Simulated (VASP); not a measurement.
# BeGeSb2 (P-4m2) in VASP: further runs

Aim: see how the results for BeGeSb2 move with the level of theory and the settings. Levels: r2SCAN, r2SCAN+rVV10. Tasks: single point.

Everything below comes from runs of VASP 6.6.1. Logs are shortened: lines on timing, memory, paths and dates and some standing lists are left out, and cuts for length are marked.

## Step 1: The cell of the first run

It takes space group P-4m2 (No. 115, tetragonal). Conventional cell: a = 4.175 Å, b = 4.175 Å, c = 5.835 Å, α = 90.00°, β = 90.00°, γ = 90.00°. Within 3.2 Å of Be (site symmetry -4m2) lie 4 Sb at 2.45 Å. Within 3.2 Å of Sb (site symmetry 2mm) lie 2 Be at 2.45 Å and 2 Ge at 2.65 Å. Ge (site symmetry -4m2) has 4 Sb at 2.65 Å within 3.5 Å.

## Step 2: Single point, r2SCAN

File POSCAR:

```
BeGeSb2
1.0
    4.1745184527      0.0000000000      0.0000000000
    0.0000000000      4.1745184527      0.0000000000
    0.0000000000      0.0000000000      5.8346868276
Be Sb Ge
1 2 1
Direct
    0.0000000000      0.0000000000      0.0000000000
    0.0000000000      0.5000000000      0.2194401828
    0.5000000000      0.0000000000      0.7805598172
    0.5000000000      0.5000000000      0.5000000000
```

File INCAR.step1:

```
SYSTEM = BeGeSb2
ALGO = Normal
EDIFF = 1E-4
ENCUT = 520
GGA = PE
ISMEAR = -1
LASPH = .True.
LCHARG = .False.
LREAL = .False.
LWAVE = .True.
NBANDS = 21
NELM = 80
PREC = Accurate
SIGMA = 0.02
```

File INCAR.step2:

```
SYSTEM = BeGeSb2
ALGO = Normal
EDIFF = 1E-6
ENCUT = 520
ISIF = 2
ISMEAR = -1
ISTART = 1
LASPH = .True.
LCHARG = .True.
LELF = .True.
LMIXTAU = .True.
LREAL = .False.
LVHAR = .True.
LWAVE = .False.
METAGGA = R2SCAN
NBANDS = 21
NELM = 80
PREC = Accurate
SIGMA = 0.02
```

File KPOINTS:

```
k-points
0
Gamma
  4 4 4
  0 0 0
```

Potentials or basis: VASP PAW PBE potentials, release 64 (Be, Sb, Ge_d).

Command:

```sh
$ cat potpaw_PBE.64/Be/POTCAR potpaw_PBE.64/Sb/POTCAR potpaw_PBE.64/Ge_d/POTCAR > POTCAR
$ cp INCAR.step1 INCAR
$ mpirun -np 1 vasp_std > vasp.out
$ cp INCAR.step2 INCAR
$ mpirun -np 1 vasp_std > vasp.out
```

OUTCAR:

```text
SYSTEM = BeGeSb2
   EDIFF = 1E-6
   ENCUT = 520
   ISIF = 2
   ISMEAR = -1
   ISTART = 1
   LASPH = .True.
   LREAL = .False.
   METAGGA = R2SCAN
   NELM = 80
   PREC = Accurate

 ion  position               nearest neighbor table
   1  0.000  0.000  0.000-   2 2.45   3 2.45   2 2.45   3 2.45
   2  0.000  0.500  0.219-   1 2.45   1 2.45   4 2.65   4 2.65
   3  0.500  0.000  0.781-   1 2.45   1 2.45   4 2.65   4 2.65
   4  0.500  0.500  0.500-   2 2.65   3 2.65   3 2.65   2 2.65

  LATTYP: Found a simple tetragonal cell.
 ALAT       =     4.1745184527
 C/A-ratio  =     1.3976909897

  Lattice vectors:

 A1 = (   4.1745184527,   0.0000000000,   0.0000000000)
 A2 = (   0.0000000000,   4.1745184527,   0.0000000000)
 A3 = (   0.0000000000,   0.0000000000,   5.8346868276)

Analysis of symmetry for initial positions (statically):
=====================================================================
 Subroutine PRICEL returns:
 Original cell was already a primitive cell.

 Routine SETGRP: Setting up the symmetry group for a
 simple tetragonal supercell.

 Subroutine GETGRP returns: Found  8 space group operations
 (whereof  8 operations were pure point group operations)
 out of a pool of 16 trial point group operations.

The static configuration has the point symmetry D_2d.

Analysis of symmetry for dynamics (positions and initial velocities):
=====================================================================
 Subroutine PRICEL returns:
 Original cell was already a primitive cell.

 Routine SETGRP: Setting up the symmetry group for a
 simple tetragonal supercell.

 Subroutine GETGRP returns: Found  8 space group operations
 (whereof  8 operations were pure point group operations)
 out of a pool of 16 trial point group operations.

The dynamic configuration has the point symmetry D_2d.

 Subroutine INISYM returns: Found  8 space group operations
 (whereof  8 operations are pure point group operations),
 and found     1 'primitive' translations

----------------------------------------------------------------------------------------

                                     Primitive cell

  volume of cell :     101.6788

  direct lattice vectors                    reciprocal lattice vectors
     4.174518453  0.000000000  0.000000000     0.239548588  0.000000000  0.000000000
     0.000000000  4.174518453  0.000000000     0.000000000  0.239548588  0.000000000
     0.000000000  0.000000000  5.834686828     0.000000000  0.000000000  0.171388804

  length of vectors
     4.174518453  4.174518453  5.834686828     0.239548588  0.239548588  0.171388804

  position of ions in fractional coordinates (direct lattice)
     0.000000000  0.000000000  0.000000000
     0.000000000  0.500000000  0.219440183
     0.500000000  0.000000000  0.780559817
     0.500000000  0.500000000  0.500000000

  ion indices of the primitive-cell ions
   primitive index   ion index
                 1           1
                 2           2
                 3           3
                 4           4

----------------------------------------------------------------------------------------

 KPOINTS: k-points

Automatic generation of k-mesh.
 Grid dimensions read from file:
 generate k-points for:    4    4    4

 Generating k-lattice:

  Cartesian coordinates                     Fractional coordinates (reciprocal lattice)
     0.059887147  0.000000000  0.000000000     0.250000000  0.000000000  0.000000000
     0.000000000  0.059887147  0.000000000     0.000000000  0.250000000  0.000000000
     0.000000000  0.000000000  0.042847201     0.000000000  0.000000000  0.250000000

  Length of vectors
     0.059887147  0.059887147  0.042847201

  Shift w.r.t. Gamma in fractional coordinates (k-lattice)
     0.000000000  0.000000000  0.000000000

 Subroutine IBZKPT returns following result:
 ===========================================

 Found     18 irreducible k-points:

 Following reciprocal coordinates:
            Coordinates               Weight
  0.000000  0.000000  0.000000      1.000000
  0.250000  0.000000  0.000000      4.000000
  0.500000  0.000000  0.000000      2.000000
  0.250000  0.250000  0.000000      4.000000
  0.500000  0.250000  0.000000      4.000000
  0.500000  0.500000  0.000000      1.000000
[... 10 lines left out ...]
  0.500000  0.250000  0.500000      4.000000
  0.500000  0.500000  0.500000      1.000000
   k-points           NKPTS =     18   k-points in BZ     NKDIM =     18   number of bands    NBANDS=     21
   number of dos      NEDOS =    301   number of ions     NIONS =      4
   total plane-waves  NPLWV =  49152
   dimension x,y,z NGX =    32 NGY =   32 NGZ =   48
   dimension x,y,z NGXF=    64 NGYF=   64 NGZF=   96
   ions per type =               1   2   1
   NGX,Y,Z   is equivalent  to a cutoff of  12.74, 12.74, 13.68 a.u.
   NGXF,Y,Z  is equivalent  to a cutoff of  25.49, 25.49, 27.35 a.u.
 SYSTEM =  BeGeSb2
   PREC   = accura    normal or accurate (medium, high low for compatibility)
   ISTART =      1    job   : 0-new  1-cont  2-samecut
   ICHARG =      0    charge: 1-file 2-atom 10-const
   ISPIN  =      1    spin polarized calculation?
   LNONCOLLINEAR =      F non collinear calculations
   LSORBIT =      F    spin-orbit coupling
   LASPH  =      T    aspherical Exc in radial PAW
   ENCUT  =  520.0 eV  38.22 Ry    6.18 a.u.   7.76  7.76 10.85*2*pi/ulx,y,z
   NELM   =     80;   NELMIN=  2; NELMDL=  0     # of ELM steps
   EDIFF  = 0.1E-05   stopping-criterion for ELM
   LREAL  =      F    real-space projection
   EDIFFG = 0.1E-04   stopping-criterion for IOM
   NSW    =      0    number of steps for IOM
   IBRION =     -1    ionic relax: 0-MD 1-quasi-New 2-CG
   NFREE  =      0    steps in history (QN), initial steepest desc. (CG)
   ISIF   =      2    stress and relaxation
   ISYM   =      2    0-nonsym 1-usesym 2-fastsym
   POTIM  = 0.5000    time-step for ionic-motion
   TEBEG  =    0.0;   TEEND  =   0.0 temperature during run
   PSTRESS=    0.0 pullay stress
   NELECT =      26.0000    total number of electrons
   NUPDOWN=      -1.0000    fix difference up-down
   EMIN   =  10.00;   EMAX   =-10.00  energy-range for DOS
   EFERMI =   0.00;   METHOD = LEGACY
   ISMEAR =    -1;   SIGMA  =   0.02  broadening in eV -4-tet -1-fermi 0-gaus
   EFERMI_NEDOS =   21; number of points for ismear=-14 and -15
   IALGO  =     38    algorithm
   IMIX   =      4    mixing-type and parameters
     AMIX     =   0.40;   BMIX     =  1.00
     AMIX_MAG =   1.60;   BMIX_MAG =  1.00
  volume/ion in A,a.u.               =      25.42       171.54
  Fermi-wavevector in a.u.,A,eV,Ry     =   1.039096  1.963607 14.690501  1.079721
  Thomas-Fermi vector in A             =   2.173611
   LORBIT       =      0    0 simple, 1 ext, 2 COOP (PROOUT), +10 PAW based schemes
   METAGGA = R2SCAN    functional components
   LHFCALC =     F    Hartree Fock is set to
   AEXX    =    0.0000 exact exchange contribution
   IVDW    =     0    specifies the selected vdW correction
   LEPSILON=     F    determine dielectric tensor
   LRPA    =     F    only Hartree local field effects (RPA)
 non-spin polarized calculation
  energy-cutoff  :      520.00
  volume of cell :      101.68
 maximum number of plane-waves:      2757
 NGX is ok and might be reduce to    32

 number of electron      26.0000025 magnetization

 Free energy of the ion-electron system (eV)
  ---------------------------------------------------
  ext. energy  EPLUGINS =         0.00000000
  ---------------------------------------------------
  free energy    TOTEN  =       -69.47112314 eV

  energy without entropy =      -69.47020766  energy(sigma->0) =      -69.47066540

 E-fermi :   5.0436     XC(G=0):  -9.6886

 val. band max:        5.0431420255   @ k =   0.5000   0.0000   0.5000
 cond. band min:       5.2889367294   @ k =   0.0000   0.0000   0.0000
 fundamental gap:      0.2457947039
 Fermi energy:         5.0435743132

 k-point     1 :       0.0000    0.0000    0.0000
  band No.  band energies     occupation
      1     -20.3429      2.00000
      2     -20.3429      2.00000
      3     -20.3387      2.00000
      4     -20.3284      2.00000
      5     -20.3145      2.00000
      6      -7.3353      2.00000
[... 13 lines left out ...]
     20      12.1659      0.00000
     21      14.6561      0.00000

 k-point     2 :       0.2500    0.0000    0.0000
  band No.  band energies     occupation
      1     -20.3451      2.00000
      2     -20.3428      2.00000
      3     -20.3362      2.00000
      4     -20.3279      2.00000
      5     -20.3150      2.00000
      6      -6.8978      2.00000
[... 13 lines left out ...]
     20      12.6646      0.00000
     21      12.8986      0.00000

 k-point     3 :       0.5000    0.0000    0.0000
  band No.  band energies     occupation
      1     -20.3468      2.00000
      2     -20.3427      2.00000
      3     -20.3345      2.00000
      4     -20.3271      2.00000
      5     -20.3155      2.00000
      6      -6.1134      2.00000
[... 13 lines left out ...]
     20      11.2050      0.00000
     21      12.2675      0.00000
[... 313 lines left out ...]
 k-point    17 :       0.5000    0.2500    0.5000
  band No.  band energies     occupation
      1     -20.3467      2.00000
      2     -20.3448      2.00000
      3     -20.3316      2.00000
      4     -20.3270      2.00000
      5     -20.3161      2.00000
      6      -5.4183      2.00000
[... 13 lines left out ...]
     20      12.3378      0.00000
     21      12.8988      0.00000

 k-point    18 :       0.5000    0.5000    0.5000
  band No.  band energies     occupation
      1     -20.3466      2.00000
      2     -20.3466      2.00000
      3     -20.3292      2.00000
      4     -20.3269      2.00000
      5     -20.3166      2.00000
      6      -4.1987      2.00000
[... 13 lines left out ...]
     20      10.8908      0.00000
     21      12.0144      0.00000

------------------------ aborting loop because EDIFF is reached ----------------------------------------

  FORCE on cell =-STRESS in cart. coord.  units (eV):
  Direction    XX          YY          ZZ          XY          YZ          ZX
  --------------------------------------------------------------------------------------
  -------------------------------------------------------------------------------------
  Total        0.2904996      0.2904996     -0.0813136      0.0000000      0.0000000      0.0000000
  in kB        4.5774735      4.5774735     -1.2812780      0.0000000      0.0000000      0.0000000
  external PRESSURE =       2.6245563 kB  Pullay stress =       0.0000000 kB

 VOLUME and BASIS-vectors are now :
 -----------------------------------------------------------------------------
  energy-cutoff  :      520.00
  volume of cell :      101.68
      direct lattice vectors                 reciprocal lattice vectors
     4.174518453  0.000000000  0.000000000     0.239548588  0.000000000  0.000000000
     0.000000000  4.174518453  0.000000000     0.000000000  0.239548588  0.000000000
     0.000000000  0.000000000  5.834686828     0.000000000  0.000000000  0.171388804

 POSITION                                       TOTAL-FORCE (eV/Angst)
 -----------------------------------------------------------------------------------
      0.00000      0.00000      0.00000         0.000000      0.000000      0.000000
      0.00000      2.08726      1.28036        -0.000000      0.000000     -0.051831
      2.08726      0.00000      4.55432        -0.000000      0.000000      0.051831
      2.08726      2.08726      2.91734        -0.000000     -0.000000      0.000000
 -----------------------------------------------------------------------------------
    total drift:                                0.000000      0.000000     -0.000000

  FREE ENERGIE OF THE ION-ELECTRON SYSTEM (eV)
  ---------------------------------------------------
  free  energy   TOTEN  =       -69.4711231405 eV

  energy  without entropy=      -69.4702076649  energy(sigma->0) =      -69.47066540
```

It took 1.7 min on 1 thread of Intel Xeon 8259CL, shared host; peak memory 0.24 GiB.

Results:

```yaml
Free_energy: -69.4711 eV
Pressure: 0.3 GPa
Largest_force: 0.052 eV/Å
Band_gap_on_the_k_mesh: zero (bands 13 and 14 overlap by 0.39 eV)
```

Forces in eV/Å, atoms in the order of the input:
```
Be   0.000  0.000  0.000
Sb   0.000  0.000 -0.052
Sb   0.000  0.000  0.052
Ge   0.000  0.000  0.000
```

Levels at points of the mesh, in eV from the Fermi level:
```csv
k point,band 10,band 11,band 12,band 13,band 14,band 15,band 16,band 17
"(0.00, 0.00, 0.00)",-2.88,-0.12,0.25,0.25,0.38,1.87,2.77,2.77
"(0.50, 0.00, 0.00)",-3.90,-3.08,-1.69,-0.91,1.92,3.64,4.13,4.45
"(0.50, 0.50, 0.00)",-3.39,-2.80,-2.80,-1.92,-0.15,1.47,1.47,3.04
"(0.00, 0.00, 0.50)",-2.04,-2.04,-1.58,-1.58,1.35,1.47,3.79,4.17
"(0.50, 0.00, 0.50)",-1.58,-1.52,-0.84,-0.68,0.00,2.97,3.24,3.99
"(0.50, 0.50, 0.50)",-4.41,-3.47,-3.47,-2.80,3.41,4.24,4.37,4.37
```

Caveat: the k points lie up to 0.38 Å⁻¹ apart; semilocal functionals underestimate gaps, and a narrow one can read as zero; the PAW data sets were made with another functional, which shifts forces and pressure a little; spin-orbit coupling is left out, which moves the levels of the heavy elements.

## Step 3: Single point, r2SCAN

POSCAR is that of step 2.

File INCAR.step1:

```
PREC = Accurate
ENCUT = 520
ISMEAR = -1
SIGMA = 0.02
LREAL = F
LASPH = T
NELM = 80
NBANDS = 21
GGA = PE
ALGO = Normal
EDIFF = 1E-4
LWAVE = T
LCHARG = F
```

File INCAR.step2:

```
PREC = Accurate
ENCUT = 520
EDIFF = 1E-6
ISMEAR = -1
SIGMA = 0.02
LREAL = F
LASPH = T
NELM = 80
ALGO = Normal
ISIF = 2
LWAVE = F
LCHARG = F
METAGGA = R2SCAN
LMIXTAU = T
NBANDS = 21
ISTART = 1
```

File KPOINTS:

```
Automatic mesh
0
Gamma
  4 4 4
```

Potentials or basis: VASP PAW PBE potentials, release 64 (Be, Sb, Ge_d).

Command:

```sh
$ cat potpaw_PBE.64/Be/POTCAR potpaw_PBE.64/Sb/POTCAR potpaw_PBE.64/Ge_d/POTCAR > POTCAR
$ cp INCAR.step1 INCAR
$ mpirun -np 1 vasp_std > vasp.out
$ cp INCAR.step2 INCAR
$ mpirun -np 1 vasp_std > vasp.out
```

It took 95 s on 1 thread of Intel Xeon 8259CL, shared host; peak memory 0.24 GiB.

The run converged. Its results:

| Item | Value |
| --- | --- |
| Free energy | -69.4711 eV |
| Pressure | 0.3 GPa |
| Largest force | 0.052 eV/Å |
| Band gap on the k mesh | zero (bands 13 and 14 overlap by 0.39 eV) |

Forces in eV/Å, atoms in the order of the input:
```
Be   0.000  0.000  0.000
Sb   0.000  0.000 -0.052
Sb   0.000  0.000  0.052
Ge   0.000  0.000  0.000
```

Stress tensor (GPa, compression positive):
```
 0.46  0.00  0.00
 0.00  0.46  0.00
 0.00  0.00 -0.13
```

Levels at points of the mesh, in eV from the Fermi level:
```
           k point  band 11  band 12  band 13  band 14  band 15  band 16
(0.00, 0.00, 0.00)    -0.12     0.25     0.25     0.38     1.87     2.77
(0.50, 0.00, 0.00)    -3.08    -1.69    -0.91     1.92     3.64     4.13
(0.50, 0.50, 0.00)    -2.80    -2.80    -1.92    -0.15     1.47     1.47
(0.00, 0.00, 0.50)    -2.04    -1.58    -1.58     1.35     1.47     3.79
(0.50, 0.00, 0.50)    -1.52    -0.84    -0.68     0.00     2.97     3.24
(0.50, 0.50, 0.50)    -3.47    -3.47    -2.80     3.41     4.24     4.37
```

Caveat: the k points lie up to 0.38 Å⁻¹ apart; semilocal functionals underestimate gaps, and a narrow one can read as zero; the PAW data sets were made with another functional, which shifts forces and pressure a little; spin-orbit coupling is left out, which moves the levels of the heavy elements.

[end of part 1 of 2]

The gap in the log of VASP goes by the Fermi energy; the results here count the filled bands.